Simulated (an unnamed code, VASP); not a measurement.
# One calculation of CrO2, two programs

INCAR

```
SYSTEM = CrO2
  PREC = Accurate
  ENCUT = 700
  EDIFF = 1E-6
  ISMEAR = 0
  SIGMA = 0.01
  LREAL = .False.
  LASPH = .True.
  NELM = 120
  ALGO = Normal
  ISIF = 2
  LWAVE = .False.
  LCHARG = .False.
  GGA = PS
  NBANDS = 35
  GGA_COMPAT = .False.
```

Contents of KPOINTS:

```
regular mesh
0
Gamma
  18 18 4
  0 0 0
```

POSCAR

```
CrO2
1.0
    2.5875545350      0.0000000000      0.0000000000
   -1.2937772675      2.2408879610      0.0000000000
    0.0000000000      0.0000000000     10.9624474644
Cr O
2 4
Direct
    0.6666666667      0.3333333333      0.2500000000
    0.3333333333      0.6666666667      0.7500000000
    0.6666666667      0.3333333333      0.6452127640
    0.3333333333      0.6666666667      0.3547872360
    0.6666666667      0.3333333333      0.8547872360
    0.3333333333      0.6666666667      0.1452127640
```

Input for the unnamed code:

```yaml
crystal:
  lattice:
    - [2.587554535, 0.0, 0.0]
    - [-1.2937772675, 2.240887961, 0.0]
    - [0.0, 0.0, 10.9624474644]
  atoms:
    - { symbol: Cr, position: [0.6666666667, 0.3333333333, 0.25] }
    - { symbol: Cr, position: [0.3333333333, 0.6666666667, 0.75] }
    - { symbol: O, position: [0.6666666667, 0.3333333333, 0.645212764] }
    - { symbol: O, position: [0.3333333333, 0.6666666667, 0.354787236] }
    - { symbol: O, position: [0.6666666667, 0.3333333333, 0.854787236] }
    - { symbol: O, position: [0.3333333333, 0.6666666667, 0.145212764] }
basis:
  ecutwfc: 420
kpoints:
  mp_grid: { grid: [18, 18, 4] }
  band_path: { path: [VBM, CBM], npoints: 2 }
hamiltonian:
  xc: pbesol
scf:
  occupations: { method: gaussian, width: 0.01 }
output:
  forces: true
  stress: true
  eigenvalues: true
checkpoint:
  read: start.run
  write: ck
  compress: false
  write_wavefunctions: false
  write_every: 100000
```

Alike in both runs: task single point; functional PBEsol; k mesh 18 × 18 × 4; occupations gaussian, width 0.01 eV; no spin polarisation.

|  | VASP | unnamed code |
| --- | --- | --- |
| version | VASP 6.6.1 | unnamed code |
| potentials or method | VASP PAW PBE potentials, release 64 (Cr_sv, O) | scalar-relativistic, plane waves, PAW |
| plane-wave cutoff (eV) | 700 | 420 |
| valence electrons in the cell | 52 | 52 |

The unnamed code gave:

```
gap on the k mesh at the Fermi level (eV) : 0.32
least direct gap on the mesh (eV)         : 1.56
pressure (GPa)                            : 0.1
rms of the force components (eV/Å)        : 0.001
```

What did VASP give for the same quantities?

gap on the k mesh at the Fermi level (eV): 0.31; least direct gap on the mesh (eV): 1.56; pressure (GPa): -0.1; rms of the force components (eV/Å): 0.011.

VASP's potentials were made for PBE, not for PBEsol. Atom by atom the forces differ by 0.010 eV/Å (rms over components). With one functional, cell and mesh, what is left measures potentials, basis and numerics.

Run times:

- unnamed code: 12 s of wall time on 1 thread of an Intel Xeon 6975P-C (Granite Rapids), started by `dft run input.yaml --threads 1 --pin off --max-ram 2560MiB --backend cpu --events-out ev --progress --plain --runs-dir out`.

Each time is that of a single run on a shared host, so it is rough. A run may also have computed things that aren't shown. The unnamed code was a development build.
